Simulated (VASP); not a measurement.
# AcP in VASP: a series of runs

AcP is run at these levels: PBE; tasks: single point, relaxation of shape and atoms at fixed volume.

Program: VASP 6.6.1. These are calculated values, not measurements. Logs are shortened: lines on timing, memory, paths and dates and some standing lists are left out, and cuts for length are marked.

## Step 1: The cell of the first run

The structure is cubic, space group Fm-3m (No. 225). The conventional cell has a = 6.300 Å, b = 6.300 Å, c = 6.300 Å, α = 90.00°, β = 90.00°, γ = 90.00°. Ac (site symmetry m-3m) has 6 P at 3.15 Å within 4.1 Å. P (site symmetry m-3m) has 6 Ac at 3.15 Å within 4.1 Å.

## Step 2: Single point, PBE (31.25 Å³/atom)

File INCAR:

```
ALGO     = Normal         # electronic algorithm
EDIFF    = 1E-7           # SCF threshold, eV
ENCUT    = 520            # plane-wave cutoff, eV
GGA      = PE             # functional
ISIF     = 2              # what is computed and relaxed
ISMEAR   = 0              # smearing method
LASPH    = True           # aspherical terms in the spheres
LCHARG   = False          # write CHGCAR
LREAL    = False          # projectors in reciprocal space
LWAVE    = False          # write WAVECAR
NBANDS   = 15             # bands
NELM     = 100            # most SCF steps
PREC     = Accurate       # precision mode
SIGMA    = 0.05           # smearing width, eV
```

File KPOINTS:

```
k-points
0
Gamma
  8 8 8
```

File POSCAR:

```
AcP
1.0
    2.2273030148      1.2859339951      3.6371167286
   -2.2273030148      1.2859339951      3.6371167286
    0.0000000000     -2.5718679904      3.6371167285
Ac P
1 1
Direct
    0.5000000000      0.5000000000      0.5000000000
    0.0000000000      0.0000000000      0.0000000000
```

Potentials or basis: VASP PAW PBE potentials, release 64 (Ac, P).

The run is started by

```console
> cat potpaw_PBE.64/Ac/POTCAR potpaw_PBE.64/P/POTCAR > POTCAR
> mpirun -np 1 vasp_std > vasp.out
```

OUTCAR:

```text
EDIFF = 1E-7
   ENCUT = 520
   GGA = PE
   ISIF = 2
   ISMEAR = 0
   LASPH = True
   LREAL = False
   NELM = 100
   PREC = Accurate

 ion  position               nearest neighbor table
   1  0.500  0.500  0.500-   2 3.15   2 3.15   2 3.15   2 3.15   2 3.15   2 3.15
   2  0.000  0.000  0.000-   1 3.15   1 3.15   1 3.15   1 3.15   1 3.15   1 3.15

  LATTYP: Found a face centered cubic cell.
 ALAT       =     6.2997020655

  Lattice vectors:

 A1 = (   2.2273030148,   1.2859339951,   3.6371167286)
 A2 = (  -2.2273030148,   1.2859339951,   3.6371167286)
 A3 = (   0.0000000000,  -2.5718679904,   3.6371167285)

Analysis of symmetry for initial positions (statically):
=====================================================================
 Subroutine PRICEL returns:
 Original cell was already a primitive cell.

 Routine SETGRP: Setting up the symmetry group for a
 face centered cubic supercell.

 Subroutine GETGRP returns: Found 48 space group operations
 (whereof 48 operations were pure point group operations)
 out of a pool of 48 trial point group operations.

The static configuration has the point symmetry O_h .

Analysis of symmetry for dynamics (positions and initial velocities):
=====================================================================
 Subroutine PRICEL returns:
 Original cell was already a primitive cell.

 Routine SETGRP: Setting up the symmetry group for a
 face centered cubic supercell.

 Subroutine GETGRP returns: Found 48 space group operations
 (whereof 48 operations were pure point group operations)
 out of a pool of 48 trial point group operations.

The dynamic configuration has the point symmetry O_h .

 Subroutine INISYM returns: Found 48 space group operations
 (whereof 48 operations are pure point group operations),
 and found     1 'primitive' translations

----------------------------------------------------------------------------------------

                                     Primitive cell

  volume of cell :      62.5038

  direct lattice vectors                    reciprocal lattice vectors
     2.227303015  1.285933995  3.637116729     0.224486743  0.129607482  0.091647686
    -2.227303015  1.285933995  3.637116729    -0.224486743  0.129607482  0.091647686
     0.000000000 -2.571867990  3.637116729     0.000000000 -0.259214963  0.091647686

  length of vectors
     4.454562050  4.454562050  4.454562050     0.274939440  0.274939440  0.274939440

  position of ions in fractional coordinates (direct lattice)
     0.500000000  0.500000000  0.500000000
     0.000000000  0.000000000  0.000000000

  ion indices of the primitive-cell ions
   primitive index   ion index
                 1           1
                 2           2

----------------------------------------------------------------------------------------

 KPOINTS: k-points

Automatic generation of k-mesh.
 Grid dimensions read from file:
 generate k-points for:    8    8    8

 Generating k-lattice:

  Cartesian coordinates                     Fractional coordinates (reciprocal lattice)
     0.028060843  0.016200935  0.011455961     0.125000000  0.000000000 -0.000000000
    -0.028060843  0.016200935  0.011455961     0.000000000  0.125000000 -0.000000000
     0.000000000 -0.032401870  0.011455961     0.000000000  0.000000000  0.125000000

  Length of vectors
     0.034367430  0.034367430  0.034367430

  Shift w.r.t. Gamma in fractional coordinates (k-lattice)
     0.000000000  0.000000000  0.000000000

 Subroutine IBZKPT returns following result:
 ===========================================

 Found     29 irreducible k-points:

 Following reciprocal coordinates:
            Coordinates               Weight
  0.000000  0.000000  0.000000      1.000000
  0.125000  0.000000 -0.000000      8.000000
  0.250000  0.000000 -0.000000      8.000000
  0.375000  0.000000  0.000000      8.000000
  0.500000  0.000000 -0.000000      4.000000
  0.125000  0.125000 -0.000000      6.000000
[... 16 lines left out ...]
  0.500000  0.250000  0.125000     48.000000
 -0.375000  0.250000  0.125000     24.000000
 [... further k-points ...]
   k-points           NKPTS =     29   k-points in BZ     NKDIM =     29   number of bands    NBANDS=     15
   number of dos      NEDOS =    301   number of ions     NIONS =      2
   total plane-waves  NPLWV =  46656
   dimension x,y,z NGX =    36 NGY =   36 NGZ =   36
   dimension x,y,z NGXF=    72 NGYF=   72 NGZF=   72
   ions per type =               1   1
   NGX,Y,Z   is equivalent  to a cutoff of  13.44, 13.44, 13.44 a.u.
   NGXF,Y,Z  is equivalent  to a cutoff of  26.87, 26.87, 26.87 a.u.
 SYSTEM =  unknown system
   PREC   = accura    normal or accurate (medium, high low for compatibility)
   ISTART =      0    job   : 0-new  1-cont  2-samecut
   ICHARG =      2    charge: 1-file 2-atom 10-const
   ISPIN  =      1    spin polarized calculation?
   LNONCOLLINEAR =      F non collinear calculations
   LSORBIT =      F    spin-orbit coupling
   LASPH  =      T    aspherical Exc in radial PAW
   ENCUT  =  520.0 eV  38.22 Ry    6.18 a.u.   8.28  8.28  8.28*2*pi/ulx,y,z
   NELM   =    100;   NELMIN=  2; NELMDL= -5     # of ELM steps
   EDIFF  = 0.1E-06   stopping-criterion for ELM
   LREAL  =      F    real-space projection
   EDIFFG = 0.1E-05   stopping-criterion for IOM
   NSW    =      0    number of steps for IOM
   IBRION =     -1    ionic relax: 0-MD 1-quasi-New 2-CG
   NFREE  =      0    steps in history (QN), initial steepest desc. (CG)
   ISIF   =      2    stress and relaxation
   ISYM   =      2    0-nonsym 1-usesym 2-fastsym
   POTIM  = 0.5000    time-step for ionic-motion
   TEBEG  =    0.0;   TEEND  =   0.0 temperature during run
   PSTRESS=    0.0 pullay stress
   NELECT =      16.0000    total number of electrons
   NUPDOWN=      -1.0000    fix difference up-down
   EMIN   =  10.00;   EMAX   =-10.00  energy-range for DOS
   EFERMI =   0.00;   METHOD = LEGACY
   ISMEAR =     0;   SIGMA  =   0.05  broadening in eV -4-tet -1-fermi 0-gaus
   EFERMI_NEDOS =   21; number of points for ismear=-14 and -15
   IALGO  =     38    algorithm
   IMIX   =      4    mixing-type and parameters
     AMIX     =   0.40;   BMIX     =  1.00
     AMIX_MAG =   1.60;   BMIX_MAG =  1.00
  volume/ion in A,a.u.               =      31.25       210.90
  Fermi-wavevector in a.u.,A,eV,Ry     =   1.039472  1.964317 14.701114  1.080501
  Thomas-Fermi vector in A             =   2.174003
   LORBIT       =      0    0 simple, 1 ext, 2 COOP (PROOUT), +10 PAW based schemes
   GGA     = PE    functional components
   LHFCALC =     F    Hartree Fock is set to
   AEXX    =    0.0000 exact exchange contribution
   IVDW    =     0    specifies the selected vdW correction
   LEPSILON=     F    determine dielectric tensor
   LRPA    =     F    only Hartree local field effects (RPA)
 non-spin polarized calculation
 Gauss-broadening in eV      SIGMA  =   0.05
  energy-cutoff  :      520.00
  volume of cell :       62.50
 maximum number of plane-waves:      1705
 NGX is ok and might be reduce to    36
   NGX = 17   NGY = 17   NGZ = 17

 number of electron      15.9999999 magnetization

 Free energy of the ion-electron system (eV)
  ---------------------------------------------------
  ext. energy  EPLUGINS =         0.00000000
  ---------------------------------------------------
  free energy    TOTEN  =       -12.40717668 eV

  energy without entropy =      -12.40700447  energy(sigma->0) =      -12.40709057

 E-fermi :   5.2412     XC(G=0):  -9.5212

 val. band max:        5.2008155867   @ k =   0.0000   0.0000   0.0000
 cond. band min:       5.2815444474   @ k =   0.5000   0.5000  -0.0000
 fundamental gap:      0.0807288607
 Fermi energy:         5.2411660151

 k-point     1 :       0.0000    0.0000    0.0000
  band No.  band energies     occupation
      1     -29.1188      2.00000
      2      -8.6959      2.00000
      3      -8.6957      2.00000
      4      -8.6957      2.00000
      5      -3.9292      2.00000
      6       5.2008      1.74675
      7       5.2008      1.74675
      8       5.2008      1.74625
      9       7.2000      0.00000
     10       7.2000      0.00000
     11       7.2001      0.00000
     12       8.0424      0.00000
     13       8.2334      0.00000
     14       8.2334      0.00000
     15       9.6090      0.00000

 k-point     2 :       0.1250    0.0000   -0.0000
  band No.  band energies     occupation
      1     -29.1153      2.00000
      2      -8.8283      2.00000
      3      -8.7040      2.00000
      4      -8.7039      2.00000
      5      -3.7035      2.00000
      6       4.4680      2.00000
      7       4.8370      2.00000
      8       4.8370      2.00000
      9       7.2082      0.00000
     10       7.4442      0.00000
     11       7.4443      0.00000
     12       8.8020      0.00000
     13       8.8020      0.00000
     14       8.8609      0.00000
     15      10.0870      0.00000

 k-point     3 :       0.2500    0.0000   -0.0000
  band No.  band energies     occupation
      1     -29.1068      2.00000
      2      -9.1138      2.00000
      3      -8.7236      2.00000
      4      -8.7235      2.00000
      5      -3.1707      2.00000
      6       3.3196      2.00000
      7       4.2342      2.00000
      8       4.2342      2.00000
      9       7.3842      0.00000
     10       8.0914      0.00000
     11       8.0915      0.00000
     12       9.9910      0.00000
     13       9.9911      0.00000
     14      10.4165      0.00000
     15      10.9726      0.00000
[... 343 lines left out ...]
 k-point    23 :       0.5000    0.2500    0.1250
  band No.  band energies     occupation
      1     -29.0938      2.00000
      2      -9.2732      2.00000
      3      -8.9049      2.00000
      4      -8.7909      2.00000
      5      -2.8392      2.00000
      6       2.8403      2.00000
      7       3.9168      2.00000
      8       4.3175      2.00000
      9       7.3144      0.00000
     10       9.3501      0.00000
     11       9.6432      0.00000
     12       9.8449      0.00000
     13      10.6354      0.00000
     14      11.2514      0.00000
     15      11.4660      0.00000

 k-point    24 :      -0.3750    0.2500    0.1250
  band No.  band energies     occupation
      1     -29.0910      2.00000
      2      -9.3235      2.00000
      3      -8.9191      2.00000
      4      -8.8124      2.00000
      5      -2.7516      2.00000
      6       2.7655      2.00000
      7       3.9647      2.00000
      8       4.0646      2.00000
      9       8.0913      0.00000
     10       8.4254      0.00000
     11      10.2251      0.00000
     12      10.4214      0.00000
     13      10.8846      0.00000
     14      11.1517      0.00000
     15      11.6068      0.00000

 [... further k-points ...]

------------------------ aborting loop because EDIFF is reached ----------------------------------------

  FORCE on cell =-STRESS in cart. coord.  units (eV):
  Direction    XX          YY          ZZ          XY          YZ          ZX
  --------------------------------------------------------------------------------------
  -------------------------------------------------------------------------------------
  Total       -0.0732620     -0.0732620     -0.0732599      0.0000000     -0.0000000      0.0000000
  in kB       -1.8779459     -1.8779459     -1.8778903      0.0000000     -0.0000000      0.0000000
  external PRESSURE =      -1.8779274 kB  Pullay stress =       0.0000000 kB

 VOLUME and BASIS-vectors are now :
 -----------------------------------------------------------------------------
  energy-cutoff  :      520.00
  volume of cell :       62.50
      direct lattice vectors                 reciprocal lattice vectors
     2.227303015  1.285933995  3.637116729     0.224486743  0.129607482  0.091647686
    -2.227303015  1.285933995  3.637116729    -0.224486743  0.129607482  0.091647686
     0.000000000 -2.571867990  3.637116729     0.000000000 -0.259214963  0.091647686

 POSITION                                       TOTAL-FORCE (eV/Angst)
 -----------------------------------------------------------------------------------
      0.00000     -0.00000      5.45568        -0.000000     -0.000000      0.000000
      0.00000      0.00000      0.00000         0.000000      0.000000     -0.000000
 -----------------------------------------------------------------------------------
    total drift:                                0.000000     -0.000000      0.000000

  FREE ENERGIE OF THE ION-ELECTRON SYSTEM (eV)
  ---------------------------------------------------
  free  energy   TOTEN  =       -12.4071766783 eV

  energy  without entropy=      -12.4070044677  energy(sigma->0) =      -12.40709057
```

Wall time 34 s (1 thread of Intel Xeon Platinum 8488C (Sapphire Rapids), shared host); peak memory 0.22 GiB.

Results:

```
Free energy            : -12.4072 eV
Pressure               : -0.2 GPa
Band gap on the k mesh : 0.08 eV (least direct gap 0.20 eV)
```

Caveat: spin-orbit coupling is left out, which moves the levels of the heavy elements. A k mesh can miss the band edges.

## Step 3: Relaxation of shape and atoms at fixed volume, PBE (31.25 Å³/atom)

File INCAR:

```
  PREC = Accurate
  ENCUT = 600
  EDIFF = 1E-6
  ISMEAR = 0
  SIGMA = 0.05
  LREAL = F
  LASPH = T
  NELM = 100
  ALGO = Fast
  ISIF = 4
  LWAVE = F
  LCHARG = F
  GGA = PE
  IBRION = 2
  NSW = 60
  EDIFFG = -0.01
```

File KPOINTS:

```
Automatic mesh
0
Gamma
  8 8 8
```

File POSCAR:

```
AcP
1.0
    2.2216349013      1.2826615083      3.6556993399
   -2.2216349013      1.2826615083      3.6556993399
    0.0000000000     -2.5653230166      3.6556993398
Ac P
1 1
Direct
    0.5000000000      0.5000000000      0.5000000000
    0.0000000000      0.0000000000      0.0000000000
```

Potentials or basis: VASP PAW PBE potentials, release 64 (Ac, P).

The run is started by

```console
> cat potpaw_PBE.64/Ac/POTCAR potpaw_PBE.64/P/POTCAR > POTCAR
> mpirun -np 1 vasp_std > vasp.out
```

It took 2.6 min on 1 thread of Intel Xeon Platinum 8488C (Sapphire Rapids), shared host; peak memory 0.28 GiB.

The run converged. Its results:

```
Free energy               : -12.4073 eV
Energy gained by relaxing : 0.2 meV/atom
Ionic steps               : 3
Pressure after relaxing   : -0.2 GPa
Band gap on the k mesh    : 0.08 eV (least direct gap 0.20 eV)
```

The path:
| step | energy change (eV) | largest force (eV/Å) | pressure (GPa) | volume (Å³) |
| --- | --- | --- | --- | --- |
| 1 | 0.0000 | 0.0000 | -0.17 | 62.50 |
| 2 | -0.0004 | 0.0000 | -0.18 | 62.50 |
| 3 | -0.0005 | 0.0000 | -0.18 | 62.50 |

Final structure:
```cif
data_structure
_symmetry_space_group_name_H-M 'P 1'
_symmetry_Int_Tables_number 1
_cell_length_a 4.4545
_cell_length_b 4.4545
_cell_length_c 4.4545
_cell_angle_alpha 60.002
_cell_angle_beta 60.002
_cell_angle_gamma 60.002
_cell_volume 62.50
loop_
_atom_site_label
_atom_site_type_symbol
_atom_site_fract_x
_atom_site_fract_y
_atom_site_fract_z
_atom_site_occupancy
Ac1 Ac 0.50000 0.50000 0.50000 1
P1 P 0.00000 0.00000 0.00000 1
```

Levels at points of the mesh, in eV from the valence-band top:
```csv
k point,band 4,band 5,band 6,band 7,band 8,band 9,band 10,band 11,band 12
"(0.00, 0.00, 0.00)",-13.90,-9.13,0.00,0.00,0.00,2.00,2.00,2.00,2.84
"(0.50, 0.00, 0.00)",-13.95,-7.59,-3.12,-1.55,-1.55,3.44,4.84,4.92,4.93
"(0.50, 0.50, 0.00)",-14.11,-8.70,-0.68,-0.12,-0.12,0.08,4.36,4.64,5.55
"(0.50, 0.50, 0.50)",-13.95,-7.59,-3.12,-1.55,-1.55,3.44,4.84,4.92,4.93
```

Caveat: spin-orbit coupling is left out, which moves the levels of the heavy elements. A k mesh can miss the band edges.
